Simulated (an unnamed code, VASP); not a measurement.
# Two plane-wave programs on CaS

```xyz
4
Lattice="4.0389 0.0000 0.0000 0.0000 4.0389 0.0000 0.0000 0.0000 5.7118" Properties=species:S:1:pos:R:3 pbc="T T T"
Ca    0.0000    0.0000    0.0000
Ca    2.0194    2.0194    2.8559
S     2.0194    2.0194    0.0000
S     0.0000    0.0000    2.8559
```

Alike in both runs: task single point; functional PBE; k mesh 8 × 8 × 6; occupations gaussian, width 0.02 eV; no spin polarisation.

```csv
,VASP,unnamed code
version,VASP 6.6.1,unnamed code
potentials or method,"VASP PAW PBE potentials, release 64 (Ca_sv, S)","scalar-relativistic, plane waves, PAW"
plane-wave cutoff (eV),500,420
valence electrons in the cell,32,32
```

```tsv
	VASP	unnamed code	unnamed code less VASP
gap on the k mesh at the Fermi level (eV)	2.38	2.38	+0.005
least direct gap on the mesh (eV)	2.38	2.38	+0.005
pressure (GPa)	0.1	0.0	-0.14
```

Run times:

|  | VASP | unnamed code |
| --- | --- | --- |
| wall time | not given | 3.2 s |
| run on | 1 core | 4 threads |
| processor | Intel Xeon 8259CL | Intel Xeon at 2.7 GHz |
| launch command | `mpirun -np 1 vasp_std > vasp.out` | `dft run input.yaml --threads 4 --pin off --max-ram 10240MiB --backend cpu --events-out ev --progress --plain --runs-dir out` |

Each run was timed once on a shared host, so it is rough. A run may also have computed things that aren't shown. The unnamed code was a development build.
